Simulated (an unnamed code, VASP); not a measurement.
**Si in VASP and in the unnamed code**

```
Si
1.0
     3.89200    0.00000    0.00000
    -1.94600    3.37057    0.00000
     0.00000    0.00000   28.00000
Si
2
Direct
  0.33333 0.66667 0.50511
  0.66667 0.33333 0.49489
```

Alike in both runs: task single point; functional LDA; k mesh 15 × 15 × 1; occupations gaussian, width 0.1 eV; no spin polarisation.

```csv
,VASP,unnamed code
version,VASP 6.6.1,unnamed code
potentials or method,"VASP PAW LDA potentials, release 64 (Si)","scalar-relativistic, plane waves, PAW"
plane-wave cutoff (eV),520,420
valence electrons in the cell,8,8
```

```tsv
	VASP	unnamed code	unnamed code less VASP
gap on the k mesh at the Fermi level (eV)	none	none	-
rms of the force components (eV/Å)	0.037	0.037	-0.0006
```

The unnamed code warns that its potentials were made for another functional, while VASP's fit it. LDA's correlation is that of Perdew and Zunger in VASP and of Perdew and Wang (1992) in the unnamed code. Atom by atom the forces differ by 0.001 eV/Å (rms over components). A gap of «none» marks a metal or a gap that the smearing closes.

Cost of the runs:

|  | VASP | unnamed code |
| --- | --- | --- |
| wall time | not given | 5.5 s |
| run on | 1 core | 1 thread |
| processor | AMD EPYC 7R43 (Zen 3) | Arm Neoverse V1 |
| launch command | `mpirun -np 1 vasp_std > vasp.out` | `dft run input.yaml --threads 1 --pin off --max-ram 3072MiB --backend cpu --events-out ev --progress --plain --runs-dir out` |

Each time is that of a single run on a host shared with other jobs, which can slow it. A run may also have computed things that aren't shown. The unnamed code was a development build.
